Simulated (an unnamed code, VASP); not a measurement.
# One calculation of Ti2C, two programs

Contents of INCAR:

```
SYSTEM = Ti2C
PREC     = Accurate       ! precision mode
ENCUT    = 520            ! plane-wave cutoff, eV
EDIFF    = 1E-6           ! SCF threshold, eV
ISMEAR   = -1             ! smearing method
SIGMA    = 0.05           ! smearing width, eV
LREAL    = .FALSE.        ! projectors in reciprocal space
LASPH    = .TRUE.         ! aspherical terms in the spheres
NELM     = 80             ! most SCF steps
ALGO     = Normal         ! electronic algorithm
ISIF     = 2              ! what is computed and relaxed
LWAVE    = .FALSE.        ! write WAVECAR
LCHARG   = .TRUE.         ! write CHGCAR
GGA      = PS             ! functional
LELF     = .TRUE.         ! ELF
LVHAR    = .TRUE.       
NBANDS   = 21             ! bands
```

Contents of KPOINTS:

```
regular mesh
0
G
  10 10 10
  0 0 0
```

POSCAR

```
Ti2C
1.0
    1.5198753828      0.8775004613      4.7487109334
   -1.5198753828      0.8775004613      4.7487109334
    0.0000000000     -1.7550009228      4.7487109334
Ti C
2 1
Direct
    0.7545021700      0.7545021700      0.7545021700
    0.2454978300      0.2454978300      0.2454978300
    0.5000000000      0.5000000000      0.5000000000
```

File input.yaml:

```yaml
crystal:
  lattice:
    - [1.5198753828, 0.8775004613, 4.7487109334]
    - [-1.5198753828, 0.8775004613, 4.7487109334]
    - [0.0, -1.7550009228, 4.7487109334]
  atoms:
    - { symbol: Ti, position: [0.75450217, 0.75450217, 0.75450217] }
    - { symbol: Ti, position: [0.24549783, 0.24549783, 0.24549783] }
    - { symbol: C, position: [0.5, 0.5, 0.5] }
kpoints:
  mp_grid: { grid: [10, 10, 10] }
scf:
  occupations: { method: fermi_dirac, width: 0.05 }
hamiltonian:
  xc: pbesol
  pseudopotentials: { kind: all_electron, lapw: { basis_error: 0.001 } }
output:
  forces: true
  stress: true
  eigenvalues: true
```

Change from the starting cell: volume scaled by 0.96.

Alike in both runs: task single point; functional PBEsol; k mesh 10 × 10 × 10; occupations fermi-dirac, width 0.05 eV; no spin polarisation.

|  | VASP | unnamed code |
| --- | --- | --- |
| version | VASP 6.6.1 | unnamed code |
| potentials or method | VASP PAW PBE potentials, release 64 (Ti_sv, C), cutoff 520 eV | all-electron LAPW, scalar-relativistic |

The unnamed code gave:

- gap on the k mesh at the Fermi level (eV): none
- pressure (GPa): 3.2
- traceless stress, the component that is largest in VASP (GPa): 0.23
- rms of the force components (eV/Å): 0.128

**Question.** Estimate VASP's values.

**Answer.** gap on the k mesh at the Fermi level (eV): none; pressure (GPa): 3.4; traceless stress, the component that is largest in VASP (GPa): 0.21; rms of the force components (eV/Å): 0.140.

VASP's potentials were made for PBE, not for PBEsol. Atom by atom the forces differ by 0.012 eV/Å (rms over components). A gap of «none» marks a metal or a gap that the smearing closes. The unnamed code ran all-electron here, and VASP with PAW potentials.

Time and hardware:

- unnamed code: 19 s of wall time on 2 threads of an Intel Xeon Platinum 8259CL (Skylake/Cascade Lake), started by `dft run input.yaml --threads 2 --pin off --max-ram 8192MiB --backend cpu --events-out ev --progress --plain --runs-dir out`.

Each time is that of a single run on a shared host, so it is rough. A time includes anything else that the run computed. The unnamed code was a development build. These times show the scale of the cost.
